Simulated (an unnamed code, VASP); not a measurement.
Two plane-wave programs on P

```
P
1.0
     3.32252    0.00000   -4.16686
     3.32252    0.00000    4.16686
    -1.66126   -5.09576    0.00000
P
9
Direct
  0.62642 0.73227 0.25247
  0.04485 0.86305 0.19086
  0.14232 0.49694 0.28379
  0.54864 0.12930 0.35895
  0.45515 0.63695 0.80914
  0.87358 0.76773 0.74753
  0.95136 0.37070 0.64105
  0.35768 0.00306 0.71621
  0.75000 0.25000 0.00000
```

Alike in both runs: functional PBE; dispersion D3(BJ); k mesh 5 × 5 × 5; occupations gaussian, width 0.1 eV; no spin polarisation.

The unnamed code relaxed the structure, and its values are those at the end. VASP's run is a single point on that final structure, the one shown.

```csv
,VASP,unnamed code
version,VASP 6.6.1,unnamed code
potentials or method,"VASP PAW PBE potentials, release 64 (P), cutoff 520 eV","scalar-relativistic, plane waves, PAW"
valence electrons in the cell,45,45
```

VASP gave:

* gap on the k mesh at the Fermi level (eV): none
* rms of the force components (eV/Å): 0.029

Q: Estimate the unnamed code's values.

A: gap on the k mesh at the Fermi level (eV): none; rms of the force components (eV/Å): 0.007.

A gap of «none» marks a metal or a gap that the smearing closes.

Run times:

- unnamed code: 64 s of wall time on 4 threads of an Intel Xeon 6975P-C (Granite Rapids), started by `dft run input.yaml --threads 4 --pin off --max-ram 10240MiB --backend cpu --events-out ev --progress --plain --runs-dir out`.

Each run was timed once on a host shared with other jobs, which can slow it. The unnamed code's time covers its whole relaxation, of 19 steps. The unnamed code was a development build. These times show the scale of the cost.
